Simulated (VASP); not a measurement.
Wanted: the native input for a VASP 6.6.1 run.

- Task: single point
- Functional: PBE
- Potentials or basis: VASP PAW PBE potentials, release 64 (In_d)
- Cutoff: 520 eV
- k mesh: 11 × 11 × 11
- Occupations: fermi-dirac, width 0.05 eV
- Spin: no spin polarisation
- Dipole correction: no
- Further INCAR settings: ALGO = Normal; EDIFF = 1e-07; NBANDS = 20

The structure of In lies in POSCAR:

```
In
1.0
    0.0000000000      3.3916599030      3.3916599030
    3.3916599030      0.0000000000      3.3916599030
    3.3916599030      3.3916599030      0.0000000000
In
2
Direct
   -0.1250000000     -0.1250000000     -0.1250000000
    0.1250000000      0.1250000000      0.1250000000
```

This isn't the form of In at room conditions, which is tetragonal.

These files were run (other wordings do the same):

INCAR

```
PREC = Accurate
ENCUT = 520
EDIFF = 1E-7
ISMEAR = -1
SIGMA = 0.05
LREAL = F
LASPH = T
NELM = 60
ALGO = Normal
ISIF = 2
LWAVE = F
LCHARG = T
GGA = PE
LELF = T
LVHAR = T
NBANDS = 20
```

KPOINTS

```
regular mesh
0
Gamma
  11 11 11
```

Potentials or basis: VASP PAW PBE potentials, release 64 (In_d).

Run with:

```console
$ cat potpaw_PBE.64/In_d/POTCAR > POTCAR
$ mpirun -np 1 vasp_std > vasp.out
```

It gave:

| Property | Result |
| --- | --- |
| Pressure | -0.4 GPa |
| Band gap on the k mesh | zero (bands 13 and 14 overlap by 2.93 eV) |

Caveat: spin-orbit coupling is left out, which moves the levels of the heavy elements.

Wall time 36 s on 1 thread of AMD EPYC 9R45 96-Core Processor (Zen 5) (shared host), peak memory 0.21 GiB.
